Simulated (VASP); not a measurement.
# CmSe2 (P4/nmm) in VASP: single point with PBEsol+U

Aim: the single point of CmSe2 with PBEsol+U.

Program: VASP 6.6.1. These are calculated values, not measurements. Logs are shortened: lines on timing, memory, paths and dates and some standing lists are left out, and cuts for length are marked.

## Step 1: The cell of the first run

The structure is tetragonal, space group P4/nmm (No. 129). Conventional cell: a = 4.302 Å, b = 4.302 Å, c = 7.585 Å, α = 90.00°, β = 90.00°, γ = 90.00°. Within 3.5 Å of Cm (site symmetry 4mm) lie 9 Se at 2.66 to 3.37 Å. Se (site symmetry 4mm) has 6 Cm at 3.23 to 4.22 Å and 12 Se at 3.42 to 4.30 Å within 4.4 Å. Se (site symmetry -4m2) has 4 Cm at 2.66 Å and 8 Se at 3.04 to 3.42 Å within 3.5 Å.

## Step 2: Single point, PBEsol+U, collinear spin

The input, INCAR:

```
SYSTEM = CmSe2
ALGO = Normal ; EDIFF = 1E-6
ENCUT = 520 ; GGA = PS
ISIF = 2 ; ISMEAR = 0
ISPIN = 2 ; LASPH = .True.
LCHARG = .True. ; LDAU = .True.
LDAUJ = 0 0 ; LDAUL = 3 -1
LDAUPRINT = 1 ; LDAUTYPE = 2
LDAUU = 6 0 ; LELF = .True.
LMAXMIX = 6 ; LORBIT = 11
LREAL = .False. ; LVHAR = .True.
LWAVE = .False. ; MAGMOM = 6 6 0 0 0 0
NBANDS = 43 ; NELM = 150
PREC = Accurate ; SIGMA = 0.05
```

The input, KPOINTS:

```
k-points
0
Gamma
  5 5 3
  0 0 0
```

The input, POSCAR:

```
CmSe2
1.0
    4.3024139615      0.0000000000      0.0000000000
    0.0000000000      4.3024139615      0.0000000000
    0.0000000000      0.0000000000      7.5852290926
Cm Se
2 4
Direct
    0.5000000000      0.0000000000      0.2058000000
    0.0000000000      0.5000000000      0.7942000000
    0.5000000000      0.0000000000      0.6497000000
    0.0000000000      0.5000000000      0.3503000000
    0.0000000000      0.0000000000      0.0000000000
    0.5000000000      0.5000000000      0.0000000000
```

Potentials or basis: VASP PAW PBE potentials, release 64 (Cm, Se).

On the command line:

```console
cat potpaw_PBE.64/Cm/POTCAR potpaw_PBE.64/Se/POTCAR > POTCAR
mpirun -np 1 vasp_std > vasp.out
```

OUTCAR:

```text
SYSTEM = CmSe2
   EDIFF = 1E-6
   ENCUT = 520
   GGA = PS
   ISIF = 2
   ISMEAR = 0
   ISPIN = 2
   LASPH = .True.
   LORBIT = 11
   LREAL = .False.
   NELM = 150
   PREC = Accurate

 ion  position               nearest neighbor table
   1  0.500  0.000  0.206-   5 2.66   6 2.66   6 2.66   5 2.66
   2  0.000  0.500  0.794-   5 2.66   6 2.66   5 2.66   6 2.66
   3  0.500  0.000  0.650-
   4  0.000  0.500  0.350-
   5  0.000  0.000  0.000-   2 2.66   2 2.66   1 2.66   1 2.66
   6  0.500  0.500  0.000-   2 2.66   2 2.66   1 2.66   1 2.66

  LATTYP: Found a simple tetragonal cell.
 ALAT       =     4.3024139615
 C/A-ratio  =     1.7630170319

  Lattice vectors:

 A1 = (   4.3024139615,   0.0000000000,   0.0000000000)
 A2 = (   0.0000000000,   4.3024139615,   0.0000000000)
 A3 = (   0.0000000000,   0.0000000000,   7.5852290926)

Analysis of symmetry for initial positions (statically):
=====================================================================
 Subroutine PRICEL returns:
 Original cell was already a primitive cell.

 Routine SETGRP: Setting up the symmetry group for a
 simple tetragonal supercell.

 Subroutine GETGRP returns: Found 16 space group operations
 (whereof  8 operations were pure point group operations)
 out of a pool of 16 trial point group operations.

The static configuration has the point symmetry D_2d.
 The point group associated with its full space group is D_4h.

Analysis of symmetry for dynamics (positions and initial velocities):
=====================================================================
 Subroutine PRICEL returns:
 Original cell was already a primitive cell.

 Routine SETGRP: Setting up the symmetry group for a
 simple tetragonal supercell.

 Subroutine GETGRP returns: Found 16 space group operations
 (whereof  8 operations were pure point group operations)
 out of a pool of 16 trial point group operations.

The dynamic configuration has the point symmetry D_2d.
 The point group associated with its full space group is D_4h.

Analysis of structural, dynamic, and magnetic symmetry:
=====================================================================
 Subroutine PRICEL returns:
 Original cell was already a primitive cell.

 Routine SETGRP: Setting up the symmetry group for a
 simple tetragonal supercell.

 Subroutine GETGRP returns: Found 16 space group operations
 (whereof  8 operations were pure point group operations)
 out of a pool of 16 trial point group operations.

The overall configuration has the point symmetry D_2d.
 The point group associated with its full space group is D_4h.

 Subroutine INISYM returns: Found 16 space group operations
 (whereof  8 operations are pure point group operations),
 and found     1 'primitive' translations

----------------------------------------------------------------------------------------

                                     Primitive cell

  volume of cell :     140.4084

  direct lattice vectors                    reciprocal lattice vectors
     4.302413962  0.000000000  0.000000000     0.232427658  0.000000000  0.000000000
     0.000000000  4.302413962  0.000000000     0.000000000  0.232427658  0.000000000
     0.000000000  0.000000000  7.585229093     0.000000000  0.000000000  0.131835174

  length of vectors
     4.302413962  4.302413962  7.585229093     0.232427658  0.232427658  0.131835174

  position of ions in fractional coordinates (direct lattice)
     0.500000000  0.000000000  0.205800000
     0.000000000  0.500000000  0.794200000
     0.500000000  0.000000000  0.649700000
     0.000000000  0.500000000  0.350300000
     0.000000000  0.000000000  0.000000000
     0.500000000  0.500000000  0.000000000

  ion indices of the primitive-cell ions
   primitive index   ion index
[... 148 lines left out ...]
  o =  0.9974  v = -0.8611  0.0000  0.5084 -0.0000  0.0000 -0.0000  0.0000  0.0000  0.0000  0.0000  0.0000  0.0000  0.0000  0.0000      0.0000  0.0000  0.0000  0.0000  0.0000  0.0000  0.0000  0.0000  0.0000  0.0000  0.0000  0.0000  0.0000  0.0000
  o =  0.9998  v =  0.0000  0.0000 -0.0000 -0.0000 -0.0000 -1.0000 -0.0000  0.0000  0.0000  0.0000  0.0000  0.0000  0.0000  0.0000      0.0000  0.0000  0.0000  0.0000  0.0000  0.0000  0.0000  0.0000  0.0000  0.0000  0.0000  0.0000  0.0000  0.0000

atom =   2  type =  1  l = 3

 onsite density matrix

spin component  1

  0.9970  0.0000 -0.0007 -0.0000 -0.0000  0.0000  0.0000
  0.0000  0.9959 -0.0000 -0.0000  0.0000  0.0000 -0.0000
 -0.0007 -0.0000  0.9963  0.0000 -0.0000 -0.0000 -0.0000
 -0.0000 -0.0000  0.0000  0.9950 -0.0000 -0.0000  0.0000
 -0.0000  0.0000 -0.0000 -0.0000  0.9963 -0.0000  0.0007
  0.0000  0.0000 -0.0000 -0.0000 -0.0000  0.9998  0.0000
  0.0000 -0.0000 -0.0000  0.0000  0.0007  0.0000  0.9970

spin component  2

  0.0141 -0.0000 -0.0025 -0.0000  0.0000  0.0000 -0.0000
 -0.0000  0.0132  0.0000  0.0000 -0.0000 -0.0000  0.0000
 -0.0025  0.0000  0.0107  0.0000 -0.0000 -0.0000  0.0000
 -0.0000  0.0000  0.0000  0.0138  0.0000  0.0000  0.0000
  0.0000 -0.0000 -0.0000  0.0000  0.0107  0.0000  0.0025
  0.0000 -0.0000 -0.0000  0.0000  0.0000  0.0343 -0.0000
 -0.0000  0.0000  0.0000  0.0000  0.0025 -0.0000  0.0141

 occupancies and eigenvectors

  o =  0.0093  v =  0.0000  0.0000  0.0000  0.0000  0.0000  0.0000  0.0000  0.0000 -0.0000 -0.0000  0.0000 -0.8821  0.0000  0.4711      0.0000  0.0000  0.0000  0.0000  0.0000  0.0000  0.0000  0.0000  0.0000  0.0000  0.0000  0.0000  0.0000  0.0000
  o =  0.0093  v =  0.0000  0.0000  0.0000  0.0000  0.0000  0.0000  0.0000  0.4711  0.0000  0.8821  0.0000 -0.0000 -0.0000  0.0000      0.0000  0.0000  0.0000  0.0000  0.0000  0.0000  0.0000  0.0000  0.0000  0.0000  0.0000  0.0000  0.0000  0.0000
  o =  0.0132  v =  0.0000  0.0000  0.0000  0.0000  0.0000  0.0000  0.0000  0.0000  1.0000  0.0000  0.0000 -0.0000 -0.0000 -0.0000      0.0000  0.0000  0.0000  0.0000  0.0000  0.0000  0.0000  0.0000  0.0000  0.0000  0.0000  0.0000  0.0000  0.0000
  o =  0.0138  v =  0.0000  0.0000  0.0000  0.0000  0.0000  0.0000  0.0000  0.0000 -0.0000  0.0000 -1.0000 -0.0000  0.0000  0.0000      0.0000  0.0000  0.0000  0.0000  0.0000  0.0000  0.0000  0.0000  0.0000  0.0000  0.0000  0.0000  0.0000  0.0000
  o =  0.0155  v =  0.0000  0.0000  0.0000  0.0000  0.0000  0.0000  0.0000  0.0000  0.0000  0.0000  0.0000  0.4711  0.0000  0.8821      0.0000  0.0000  0.0000  0.0000  0.0000  0.0000  0.0000  0.0000  0.0000  0.0000  0.0000  0.0000  0.0000  0.0000
  o =  0.0155  v =  0.0000  0.0000  0.0000  0.0000  0.0000  0.0000  0.0000 -0.8821  0.0000  0.4711  0.0000 -0.0000 -0.0000  0.0000      0.0000  0.0000  0.0000  0.0000  0.0000  0.0000  0.0000  0.0000  0.0000  0.0000  0.0000  0.0000  0.0000  0.0000
  o =  0.0343  v =  0.0000  0.0000  0.0000  0.0000  0.0000  0.0000  0.0000  0.0000  0.0000  0.0000  0.0000 -0.0000  1.0000 -0.0000      0.0000  0.0000  0.0000  0.0000  0.0000  0.0000  0.0000  0.0000  0.0000  0.0000  0.0000  0.0000  0.0000  0.0000
  o =  0.9950  v =  0.0000  0.0000  0.0000  1.0000  0.0000  0.0000 -0.0000  0.0000  0.0000  0.0000  0.0000  0.0000  0.0000  0.0000      0.0000  0.0000  0.0000  0.0000  0.0000  0.0000  0.0000  0.0000  0.0000  0.0000  0.0000  0.0000  0.0000  0.0000
  o =  0.9959  v =  0.5084  0.0000  0.8611 -0.0000  0.0000  0.0000 -0.0000  0.0000  0.0000  0.0000  0.0000  0.0000  0.0000  0.0000      0.0000  0.0000  0.0000  0.0000  0.0000  0.0000  0.0000  0.0000  0.0000  0.0000  0.0000  0.0000  0.0000  0.0000
  o =  0.9959  v =  0.0000 -0.0000  0.0000  0.0000 -0.8611  0.0000  0.5084  0.0000  0.0000  0.0000  0.0000  0.0000  0.0000  0.0000      0.0000  0.0000  0.0000  0.0000  0.0000  0.0000  0.0000  0.0000  0.0000  0.0000  0.0000  0.0000  0.0000  0.0000
  o =  0.9959  v =  0.0000 -1.0000  0.0000  0.0000  0.0000 -0.0000  0.0000  0.0000  0.0000  0.0000  0.0000  0.0000  0.0000  0.0000      0.0000  0.0000  0.0000  0.0000  0.0000  0.0000  0.0000  0.0000  0.0000  0.0000  0.0000  0.0000  0.0000  0.0000
  o =  0.9974  v =  0.8611  0.0000 -0.5084 -0.0000 -0.0000  0.0000 -0.0000  0.0000  0.0000  0.0000  0.0000  0.0000  0.0000  0.0000      0.0000  0.0000  0.0000  0.0000  0.0000  0.0000  0.0000  0.0000  0.0000  0.0000  0.0000  0.0000  0.0000  0.0000
  o =  0.9974  v = -0.0000  0.0000 -0.0000 -0.0000  0.5084 -0.0000  0.8611  0.0000  0.0000  0.0000  0.0000  0.0000  0.0000  0.0000      0.0000  0.0000  0.0000  0.0000  0.0000  0.0000  0.0000  0.0000  0.0000  0.0000  0.0000  0.0000  0.0000  0.0000
  o =  0.9998  v =  0.0000  0.0000  0.0000  0.0000 -0.0000 -1.0000 -0.0000  0.0000  0.0000  0.0000  0.0000  0.0000  0.0000  0.0000      0.0000  0.0000  0.0000  0.0000  0.0000  0.0000  0.0000  0.0000  0.0000  0.0000  0.0000  0.0000  0.0000  0.0000

 number of electron      59.9999998 magnetization      13.6878128

 Free energy of the ion-electron system (eV)
  ---------------------------------------------------
  ext. energy  EPLUGINS =         0.00000000
  ---------------------------------------------------
  free energy    TOTEN  =       -55.83250151 eV

  energy without entropy =      -55.82445608  energy(sigma->0) =      -55.82847880

 E-fermi :   6.3586     XC(G=0): -10.6877

 val. band max:        6.3504035860   @ k =   0.4000   0.2000   0.3333
 cond. band min:       6.3595884801   @ k =   0.4000   0.2000   0.0000
 fundamental gap:      0.0091848941
 Fermi energy:         6.3585773797

 spin component 1

 k-point     1 :       0.0000    0.0000    0.0000
  band No.  band energies     occupation
      1     -45.0387      1.00000
      2     -45.0348      1.00000
      3     -15.3562      1.00000
      4     -14.9919      1.00000
      5     -14.9919      1.00000
      6     -14.9671      1.00000
[... 529 lines left out ...]
     41      10.0753      0.00000
     42      10.5672      0.00000
 Fermi energy:         6.3585773797

 spin component 2

 k-point     1 :       0.0000    0.0000    0.0000
  band No.  band energies     occupation
      1     -41.3336      1.00000
      2     -41.3277      1.00000
      3     -13.0137      1.00000
      4     -12.3623      1.00000
      5     -12.3623      1.00000
      6     -12.2984      1.00000
[... 529 lines left out ...]
     41      11.5457      0.00000
     42      11.8192      0.00000
 [bands above 42 left out]

------------------------ aborting loop because EDIFF is reached ----------------------------------------

  FORCE on cell =-STRESS in cart. coord.  units (eV):
  Direction    XX          YY          ZZ          XY          YZ          ZX
  --------------------------------------------------------------------------------------
  -------------------------------------------------------------------------------------
  Total        8.4036480      8.4036480     12.3365262      0.0000000      0.0000000     -0.0000000
  in kB       95.8926552     95.8926552    140.7700860      0.0000000      0.0000000     -0.0000000
  external PRESSURE =     110.8517988 kB  Pullay stress =       0.0000000 kB

 VOLUME and BASIS-vectors are now :
 -----------------------------------------------------------------------------
  energy-cutoff  :      520.00
  volume of cell :      140.41
      direct lattice vectors                 reciprocal lattice vectors
     4.302413962  0.000000000  0.000000000     0.232427658  0.000000000  0.000000000
     0.000000000  4.302413962  0.000000000     0.000000000  0.232427658  0.000000000
     0.000000000  0.000000000  7.585229093     0.000000000  0.000000000  0.131835174

 POSITION                                       TOTAL-FORCE (eV/Angst)
 -----------------------------------------------------------------------------------
      2.15121      0.00000      1.56104        -0.000000      0.000000      5.339326
      0.00000      2.15121      6.02419         0.000000     -0.000000     -5.339326
      2.15121      0.00000      4.92812         0.000000      0.000000     -0.486934
      0.00000      2.15121      2.65711        -0.000000     -0.000000      0.486934
      0.00000      0.00000      0.00000         0.000000      0.000000     -0.000000
      2.15121      2.15121      0.00000         0.000000      0.000000     -0.000000
 -----------------------------------------------------------------------------------
    total drift:                                0.000000      0.000000     -0.000000

  FREE ENERGIE OF THE ION-ELECTRON SYSTEM (eV)
  ---------------------------------------------------
  free  energy   TOTEN  =       -55.8325015148 eV

  energy  without entropy=      -55.8244560766  energy(sigma->0) =      -55.82847880

 total charge

# of ion       s       p       d       f       tot
--------------------------------------------------
    1        2.174   6.247   0.903   7.064  16.388
    2        2.174   6.247   0.903   7.064  16.388
    3        1.467   2.279   0.012   0.000   3.759
    4        1.467   2.279   0.012   0.000   3.759
    5        1.478   2.502   0.065   0.000   4.045
    6        1.478   2.502   0.065   0.000   4.045
--------------------------------------------------
tot         10.239  22.056   1.959  14.129  48.384

 magnetization (x)

# of ion       s       p       d       f       tot
--------------------------------------------------
    1        0.027  -0.095   0.134   6.850   6.916
    2        0.027  -0.095   0.134   6.850   6.916
    3       -0.003  -0.103   0.001   0.000  -0.105
    4       -0.003  -0.103   0.001   0.000  -0.105
    5       -0.007  -0.078   0.007   0.000  -0.078
    6       -0.007  -0.078   0.007   0.000  -0.078
--------------------------------------------------
tot          0.033  -0.550   0.284  13.700  13.467
```

Wall time 6.9 min (1 thread of Intel Xeon Platinum 8259CL at 2.50GHz (Skylake/Cascade Lake), shared host); peak memory 0.36 GiB.

What came out:

- Free energy: -55.8325 eV
- Pressure: 11.1 GPa
- Largest force: 5.339 eV/Å
- Net moment: 13.69 μB per cell
- Site moments: Cm +6.92; Se -0.10, -0.08 (each value once) μB
- Valence electrons inside the program's atomic spheres: Cm 16.39; Se 3.76, 4.04 (each value once)

Forces in eV/Å, atoms in the order of the input:
```
Cm   0.000  0.000  5.339
Cm   0.000  0.000 -5.339
Se   0.000  0.000 -0.487
Se   0.000  0.000  0.487
Se   0.000  0.000  0.000
Se   0.000  0.000  0.000
```

Stress tensor (GPa, compression positive):
```
 9.59  0.00  0.00
 0.00  9.59  0.00
 0.00  0.00 14.08
```

Eigenvalues of the final occupation matrices:
```tsv
site	spin	trace	eigenvalues
site 1 f	1	6.98	0.99 1.00 1.00 1.00 1.00 1.00 1.00
site 1 f	2	0.11	0.01 0.01 0.01 0.01 0.02 0.02 0.03
site 2 f	1	6.98	0.99 1.00 1.00 1.00 1.00 1.00 1.00
site 2 f	2	0.11	0.01 0.01 0.01 0.01 0.02 0.02 0.03
```

Caveat: the magnetic or orbital state may not be the lowest; the cell stands under pressure; the PAW data sets were made with another functional, which shifts forces and pressure a little; spin-orbit coupling is left out, which moves the levels of the heavy elements.
